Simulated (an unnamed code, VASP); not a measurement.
One calculation of Zn, two programs

```
CELL_PARAMETERS angstrom
-1.37396 1.37396 2.09027
1.37396 -1.37396 2.09027
1.37396 1.37396 -2.09027
ATOMIC_POSITIONS crystal
Zn 0.00000 0.00000 0.00000
```

Alike in both runs: task relaxation of cell and atoms; functional PBE; k mesh 28 × 28 × 28; occupations gaussian, width 0.1 eV; no spin polarisation.

|  | VASP | unnamed code |
| --- | --- | --- |
| version | VASP 6.6.1 | unnamed code |
| potentials or method | VASP PAW PBE potentials, release 64 (Zn) | scalar-relativistic, plane waves, PAW |
| plane-wave cutoff (eV) | 500 | 420 |
| valence electrons in the cell | 12 | 12 |

|  | VASP | unnamed code | unnamed code less VASP |
| --- | --- | --- | --- |
| gap on the k mesh at the Fermi level, each at its own relaxed structure (eV) | none | none | - |
| relaxed volume (Å³/atom) | 15.22 | 15.15 | -0.064 |
| relaxed length of the cell vector where the two differ most in proportion (Å) | 2.782 | 2.778 | -0.0038 |

A gap of «none» marks a metal or a gap that the smearing closes.
